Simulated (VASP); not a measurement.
# CaBe3 (Pm-3m) in VASP: further runs

The runs below take CaBe3 through single point, with LDA.

Everything below comes from runs of VASP 6.6.1. Logs are shortened: lines on timing, memory, paths and dates and some standing lists are left out, and cuts for length are marked.

## Step 1: The cell of the first run

The structure is cubic, space group Pm-3m (No. 221). Conventional cell: a = 3.916 Å, b = 3.916 Å, c = 3.916 Å, α = 90.00°, β = 90.00°, γ = 90.00°. Within 3.6 Å of Ca (site symmetry m-3m) lie 12 Be at 2.77 Å. Within 3.6 Å of Be (site symmetry 4/mmm) lie 4 Ca at 2.77 Å and 8 Be at 2.77 Å.

## Step 2: Single point, LDA

INCAR reads:

```
  ALGO = Normal
  EDIFF = 1E-6
  ENCUT = 600
  GGA = CA
  GGA_COMPAT = False
  ISIF = 2
  ISMEAR = -1
  LASPH = True
  LCHARG = True
  LELF = True
  LREAL = False
  LVHAR = True
  LWAVE = False
  NBANDS = 16
  NELM = 120
  PREC = Accurate
  SIGMA = 0.1
```

KPOINTS reads:

```
k-points
0
Gamma
  11 11 11
```

POSCAR reads:

```
CaBe3
1.0
    3.9160482235      0.0000000000      0.0000000000
    0.0000000000      3.9160482235      0.0000000000
    0.0000000000      0.0000000000      3.9160482235
Ca Be
1 3
Direct
    0.0000000000      0.0000000000      0.0000000000
    0.0000000000      0.5000000000      0.5000000000
    0.5000000000      0.0000000000      0.5000000000
    0.5000000000      0.5000000000      0.0000000000
```

Potentials or basis: VASP PAW LDA potentials, release 64 (Ca_sv, Be).

Started as:

```sh
cat potpaw_LDA.64/Ca_sv/POTCAR potpaw_LDA.64/Be/POTCAR > POTCAR
mpirun -np 1 vasp_std > vasp.out
```

OUTCAR:

```text
EDIFF = 1E-6
   ENCUT = 600
   GGA = CA
   ISIF = 2
   ISMEAR = -1
   LASPH = True
   LREAL = False
   NELM = 120
   PREC = Accurate

 ion  position               nearest neighbor table
   1  0.000  0.000  0.000-   2 2.77   3 2.77   4 2.77   2 2.77   3 2.77   2 2.77   4 2.77   2 2.77
                             3 2.77   4 2.77   3 2.77   4 2.77
   2  0.000  0.500  0.500-   1 2.77   1 2.77   1 2.77   1 2.77
   3  0.500  0.000  0.500-   1 2.77   1 2.77   1 2.77   1 2.77
   4  0.500  0.500  0.000-   1 2.77   1 2.77   1 2.77   1 2.77

  LATTYP: Found a simple cubic cell.
 ALAT       =     3.9160482235

  Lattice vectors:

 A1 = (   3.9160482235,   0.0000000000,   0.0000000000)
 A2 = (   0.0000000000,   3.9160482235,   0.0000000000)
 A3 = (   0.0000000000,   0.0000000000,   3.9160482235)

Analysis of symmetry for initial positions (statically):
=====================================================================
 Subroutine PRICEL returns:
 Original cell was already a primitive cell.

 Routine SETGRP: Setting up the symmetry group for a
 simple cubic supercell.

 Subroutine GETGRP returns: Found 48 space group operations
 (whereof 48 operations were pure point group operations)
 out of a pool of 48 trial point group operations.

The static configuration has the point symmetry O_h .

Analysis of symmetry for dynamics (positions and initial velocities):
=====================================================================
 Subroutine PRICEL returns:
 Original cell was already a primitive cell.

 Routine SETGRP: Setting up the symmetry group for a
 simple cubic supercell.

 Subroutine GETGRP returns: Found 48 space group operations
 (whereof 48 operations were pure point group operations)
 out of a pool of 48 trial point group operations.

The dynamic configuration has the point symmetry O_h .

 Subroutine INISYM returns: Found 48 space group operations
 (whereof 48 operations are pure point group operations),
 and found     1 'primitive' translations

----------------------------------------------------------------------------------------

                                     Primitive cell

  volume of cell :      60.0543

  direct lattice vectors                    reciprocal lattice vectors
     3.916048223  0.000000000  0.000000000     0.255359470  0.000000000  0.000000000
     0.000000000  3.916048223  0.000000000     0.000000000  0.255359470  0.000000000
     0.000000000  0.000000000  3.916048223     0.000000000  0.000000000  0.255359470

  length of vectors
     3.916048223  3.916048223  3.916048223     0.255359470  0.255359470  0.255359470

  position of ions in fractional coordinates (direct lattice)
     0.000000000  0.000000000  0.000000000
     0.000000000  0.500000000  0.500000000
     0.500000000  0.000000000  0.500000000
     0.500000000  0.500000000  0.000000000

  ion indices of the primitive-cell ions
   primitive index   ion index
                 1           1
                 2           2
                 3           3
                 4           4

----------------------------------------------------------------------------------------

 KPOINTS: k-points

Automatic generation of k-mesh.
 Grid dimensions read from file:
 generate k-points for:   11   11   11

 Generating k-lattice:

  Cartesian coordinates                     Fractional coordinates (reciprocal lattice)
     0.023214497  0.000000000  0.000000000     0.090909091  0.000000000  0.000000000
     0.000000000  0.023214497  0.000000000     0.000000000  0.090909091  0.000000000
     0.000000000  0.000000000  0.023214497     0.000000000  0.000000000  0.090909091

  Length of vectors
     0.023214497  0.023214497  0.023214497

  Shift w.r.t. Gamma in fractional coordinates (k-lattice)
     0.000000000  0.000000000  0.000000000

 Subroutine IBZKPT returns following result:
 ===========================================

 Found     56 irreducible k-points:

 Following reciprocal coordinates:
            Coordinates               Weight
  0.000000  0.000000  0.000000      1.000000
  0.090909  0.000000  0.000000      6.000000
  0.181818  0.000000  0.000000      6.000000
  0.272727  0.000000  0.000000      6.000000
  0.363636  0.000000  0.000000      6.000000
  0.454545  0.000000  0.000000      6.000000
[... 16 lines left out ...]
  0.181818  0.090909  0.090909     24.000000
  0.272727  0.090909  0.090909     24.000000
 [... further k-points ...]
   k-points           NKPTS =     56   k-points in BZ     NKDIM =     56   number of bands    NBANDS=     16
   number of dos      NEDOS =    301   number of ions     NIONS =      4
   total plane-waves  NPLWV =  32768
   dimension x,y,z NGX =    32 NGY =   32 NGZ =   32
   dimension x,y,z NGXF=    64 NGYF=   64 NGZF=   64
   ions per type =               1   3
   NGX,Y,Z   is equivalent  to a cutoff of  13.58, 13.58, 13.58 a.u.
   NGXF,Y,Z  is equivalent  to a cutoff of  27.17, 27.17, 27.17 a.u.
 SYSTEM =  unknown system
   PREC   = accura    normal or accurate (medium, high low for compatibility)
   ISTART =      0    job   : 0-new  1-cont  2-samecut
   ICHARG =      2    charge: 1-file 2-atom 10-const
   ISPIN  =      1    spin polarized calculation?
   LNONCOLLINEAR =      F non collinear calculations
   LSORBIT =      F    spin-orbit coupling
   LASPH  =      T    aspherical Exc in radial PAW
   ENCUT  =  600.0 eV  44.10 Ry    6.64 a.u.   7.82  7.82  7.82*2*pi/ulx,y,z
   NELM   =    120;   NELMIN=  2; NELMDL= -5     # of ELM steps
   EDIFF  = 0.1E-05   stopping-criterion for ELM
   LREAL  =      F    real-space projection
   EDIFFG = 0.1E-04   stopping-criterion for IOM
   NSW    =      0    number of steps for IOM
   IBRION =     -1    ionic relax: 0-MD 1-quasi-New 2-CG
   NFREE  =      0    steps in history (QN), initial steepest desc. (CG)
   ISIF   =      2    stress and relaxation
   ISYM   =      2    0-nonsym 1-usesym 2-fastsym
   POTIM  = 0.5000    time-step for ionic-motion
   TEBEG  =    0.0;   TEEND  =   0.0 temperature during run
   PSTRESS=    0.0 pullay stress
   NELECT =      16.0000    total number of electrons
   NUPDOWN=      -1.0000    fix difference up-down
   EMIN   =  10.00;   EMAX   =-10.00  energy-range for DOS
   EFERMI =   0.00;   METHOD = LEGACY
   ISMEAR =    -1;   SIGMA  =   0.10  broadening in eV -4-tet -1-fermi 0-gaus
   EFERMI_NEDOS =   21; number of points for ismear=-14 and -15
   IALGO  =     38    algorithm
   IMIX   =      4    mixing-type and parameters
     AMIX     =   0.40;   BMIX     =  1.00
     AMIX_MAG =   1.60;   BMIX_MAG =  1.00
  volume/ion in A,a.u.               =      15.01       101.32
  Fermi-wavevector in a.u.,A,eV,Ry     =   1.053417  1.990669 15.098200  1.109686
  Thomas-Fermi vector in A             =   2.188537
   LORBIT       =      0    0 simple, 1 ext, 2 COOP (PROOUT), +10 PAW based schemes
   GGA     = CA    functional components
   LHFCALC =     F    Hartree Fock is set to
   AEXX    =    0.0000 exact exchange contribution
   IVDW    =     0    specifies the selected vdW correction
   LEPSILON=     F    determine dielectric tensor
   LRPA    =     F    only Hartree local field effects (RPA)
 non-spin polarized calculation
  energy-cutoff  :      600.00
  volume of cell :       60.05
 maximum number of plane-waves:      2022
 NGX is ok and might be reduce to    32

 number of electron      16.0000001 magnetization

 Free energy of the ion-electron system (eV)
  ---------------------------------------------------
  ext. energy  EPLUGINS =         0.00000000
  ---------------------------------------------------
  free energy    TOTEN  =       -11.58881525 eV

  energy without entropy =      -11.50244917  energy(sigma->0) =      -11.54563221

 E-fermi :   3.2744     XC(G=0):  -9.6200

 val. band max:        3.2658840937   @ k =   0.3636   0.1818   0.0909
 cond. band min:       3.2924340601   @ k =   0.4545   0.1818   0.0909
 fundamental gap:      0.0265499664
 Fermi energy:         3.2744284713

 k-point     1 :       0.0000    0.0000    0.0000
  band No.  band energies     occupation
      1     -35.5876      2.00000
      2     -17.0068      2.00000
      3     -17.0068      2.00000
      4     -17.0068      2.00000
      5      -3.6312      2.00000
      6       3.4836      0.21976
[... 8 lines left out ...]
     15       9.1266      0.00000
     16       9.1266      0.00000

 k-point     2 :       0.0909    0.0000    0.0000
  band No.  band energies     occupation
      1     -35.5871      2.00000
      2     -17.0168      2.00000
      3     -17.0056      2.00000
      4     -17.0056      2.00000
      5      -3.5523      2.00000
      6       2.5899      1.99787
[... 8 lines left out ...]
     15       9.6199      0.00000
     16       9.6200      0.00000

 k-point     3 :       0.1818    0.0000    0.0000
  band No.  band energies     occupation
      1     -35.5857      2.00000
      2     -17.0434      2.00000
      3     -17.0025      2.00000
      4     -17.0025      2.00000
      5      -3.3194      2.00000
      6       1.6383      2.00000
[... 8 lines left out ...]
     15      10.1736      0.00000
     16      10.4224      0.00000

 k-point     4 :       0.2727    0.0000    0.0000
  band No.  band energies     occupation
      1     -35.5838      2.00000
      2     -17.0780      2.00000
      3     -16.9983      2.00000
      4     -16.9983      2.00000
      5      -2.9415      2.00000
      6       0.6888      2.00000
[... 8 lines left out ...]
     15      10.2349      0.00000
     16      10.6996      0.00000
[... 324 lines left out ...]
 k-point    22 :       0.0909    0.0909    0.0909
  band No.  band energies     occupation
      1     -35.5861      2.00000
      2     -17.0148      2.00000
      3     -17.0142      2.00000
      4     -17.0142      2.00000
      5      -3.3965      2.00000
      6       2.5792      1.99809
[... 8 lines left out ...]
     15       9.8704      0.00000
     16       9.8704      0.00000

 k-point    23 :       0.1818    0.0909    0.0909
  band No.  band energies     occupation
      1     -35.5846      2.00000
      2     -17.0410      2.00000
      3     -17.0114      2.00000
      4     -17.0110      2.00000
      5      -3.1671      2.00000
      6       1.7308      2.00000
[... 8 lines left out ...]
     15      10.1171      0.00000
     16      10.3658      0.00000

 k-point    24 :       0.2727    0.0909    0.0909
  band No.  band energies     occupation
      1     -35.5828      2.00000
      2     -17.0755      2.00000
      3     -17.0072      2.00000
      4     -17.0069      2.00000
      5      -2.7956      2.00000
      6       0.7936      2.00000
[... 8 lines left out ...]
     15       9.6597      0.00000
     16      10.7357      0.00000

 [... further k-points ...]

------------------------ aborting loop because EDIFF is reached ----------------------------------------

  FORCE on cell =-STRESS in cart. coord.  units (eV):
  Direction    XX          YY          ZZ          XY          YZ          ZX
  --------------------------------------------------------------------------------------
  -------------------------------------------------------------------------------------
  Total       -0.1223892     -0.1223892     -0.1223892      0.0000000     -0.0000000      0.0000000
  in kB       -3.2651996     -3.2651996     -3.2651996      0.0000000     -0.0000000      0.0000000
  external PRESSURE =      -3.2651996 kB  Pullay stress =       0.0000000 kB

 VOLUME and BASIS-vectors are now :
 -----------------------------------------------------------------------------
  energy-cutoff  :      600.00
  volume of cell :       60.05
      direct lattice vectors                 reciprocal lattice vectors
     3.916048223  0.000000000  0.000000000     0.255359470  0.000000000  0.000000000
     0.000000000  3.916048223  0.000000000     0.000000000  0.255359470  0.000000000
     0.000000000  0.000000000  3.916048223     0.000000000  0.000000000  0.255359470

 POSITION                                       TOTAL-FORCE (eV/Angst)
 -----------------------------------------------------------------------------------
      0.00000      0.00000      0.00000         0.000000      0.000000      0.000000
      0.00000      1.95802      1.95802         0.000000      0.000000      0.000000
      1.95802      0.00000      1.95802         0.000000      0.000000      0.000000
      1.95802      1.95802      0.00000         0.000000      0.000000      0.000000
 -----------------------------------------------------------------------------------
    total drift:                               -0.000000      0.000000      0.000000

  FREE ENERGIE OF THE ION-ELECTRON SYSTEM (eV)
  ---------------------------------------------------
  free  energy   TOTEN  =       -11.5888152468 eV

  energy  without entropy=      -11.5024491694  energy(sigma->0) =      -11.54563221
```

Wall time 42 s (1 thread of Intel Xeon 8481C, shared host); peak memory 0.19 GiB.

Results:

- Free energy: -11.5888 eV
- Pressure: -0.3 GPa
- Band gap on the k mesh: zero (bands 8 and 9 overlap by 1.24 eV)

Levels at points of the mesh, in eV from the Fermi level:
```
           k point  band 4  band 5  band 6  band 7  band 8  band 9  band 10  band 11  band 12  band 13
(0.00, 0.00, 0.00)  -20.28   -6.91    0.21    0.21    0.22    0.22     0.22     4.76     4.76     4.76
```

## Step 3: Single point, LDA

This run uses another cell than the first one, of 14.72 Å³/atom.

INCAR reads:

```
ALGO     = Normal         # electronic algorithm
EDIFF    = 1E-6           # SCF threshold, eV
ENCUT    = 600            # plane-wave cutoff, eV
GGA      = CA             # functional
GGA_COMPAT= False        
ISIF     = 2              # what is computed and relaxed
ISMEAR   = -1             # smearing method
LASPH    = True           # aspherical terms in the spheres
LCHARG   = False          # write CHGCAR
LREAL    = False          # projectors in reciprocal space
LWAVE    = False          # write WAVECAR
NBANDS   = 16             # bands
NELM     = 120            # most SCF steps
PREC     = Accurate       # precision mode
SIGMA    = 0.1            # smearing width, eV
```

KPOINTS is that of step 2.

POSCAR reads:

```
CaBe3
1.0
    3.8900272011      0.0000000000      0.0000000000
    0.0000000000      3.8900272011      0.0000000000
    0.0000000000      0.0000000000      3.8900272011
Ca Be
1 3
Direct
    0.0000000000      0.0000000000      0.0000000000
    0.0000000000      0.5000000000      0.5000000000
    0.5000000000      0.0000000000      0.5000000000
    0.5000000000      0.5000000000      0.0000000000
```

Potentials or basis: VASP PAW LDA potentials, release 64 (Ca_sv, Be).

Started as:

```sh
cat potpaw_LDA.64/Ca_sv/POTCAR potpaw_LDA.64/Be/POTCAR > POTCAR
mpirun -np 1 vasp_std > vasp.out
```

Wall time 25 s (1 thread of Intel Xeon (Emerald Rapids), shared host); peak memory 0.19 GiB.

It converged, with:

```yaml
Free_energy: -11.5865 eV
Pressure: 1.0 GPa
Band_gap_on_the_k_mesh: zero (bands 8 and 9 overlap by 1.23 eV)
```

Levels at points of the mesh, in eV from the Fermi level:
| k point | band 4 | band 5 | band 6 | band 7 | band 8 | band 9 | band 10 | band 11 | band 12 | band 13 |
| --- | --- | --- | --- | --- | --- | --- | --- | --- | --- | --- |
| (0.00, 0.00, 0.00) | -20.22 | -6.96 | 0.22 | 0.22 | 0.24 | 0.24 | 0.24 | 4.81 | 4.81 | 4.81 |

## Step 4: Single point, LDA

This run uses another cell than the first one, of 14.86 Å³/atom.

INCAR reads:

```
PREC = Accurate
ENCUT = 600
EDIFF = 1E-6
ISMEAR = -1
SIGMA = 0.1
LREAL = False
LASPH = True
NELM = 120
ALGO = Normal
ISIF = 2
LWAVE = False
LCHARG = False
GGA = CA
NBANDS = 16
GGA_COMPAT = False
```

KPOINTS reads:

```
Automatic mesh
0
Gamma
  11 11 11
```

POSCAR reads:

```
CaBe3
1.0
    3.9030810815      0.0000000000      0.0000000000
    0.0000000000      3.9030810815      0.0000000000
    0.0000000000      0.0000000000      3.9030810815
Ca Be
1 3
Direct
    0.0000000000      0.0000000000      0.0000000000
    0.0000000000      0.5000000000      0.5000000000
    0.5000000000      0.0000000000      0.5000000000
    0.5000000000      0.5000000000      0.0000000000
```

Started as:

```sh
cat potpaw_LDA.64/Ca_sv/POTCAR potpaw_LDA.64/Be/POTCAR > POTCAR
mpirun -np 1 vasp_std > vasp.out
```

It took 26 s on 1 thread of Intel Xeon (Emerald Rapids), shared host; peak memory 0.2 GiB.

Results (log left out):

```yaml
Free_energy: -11.5889 eV
Pressure: 0.3 GPa
Band_gap_on_the_k_mesh: zero (bands 8 and 9 overlap by 1.24 eV)
```

Levels at points of the mesh, in eV from the Fermi level:
```csv
k point,band 5,band 6,band 7,band 8,band 9,band 10,band 11,band 12
"(0.00, 0.00, 0.00)",-6.93,0.21,0.21,0.23,0.23,0.23,4.79,4.79
```

## Step 5: The runs side by side

| cell | gap on the mesh (eV) | pressure (GPa) |
| --- | --- | --- |
| a = 3.916 Å, 4 atoms | none | -0.3 |
| a = 3.890 Å, 4 atoms | none | 1.0 |
| a = 3.903 Å, 4 atoms | none | 0.3 |

Alike in all rows: task single point; level LDA; potentials or basis VASP PAW LDA potentials, release 64 (Ca_sv, Be); no spin polarisation; k mesh 11 × 11 × 11; cutoff (eV) 600; smearing fermi-dirac 0.1 eV.

Total energies depend on the potentials used, so only differences within one code and one set of settings carry meaning.

The gap in the log of VASP goes by the Fermi energy; the results here count the filled bands.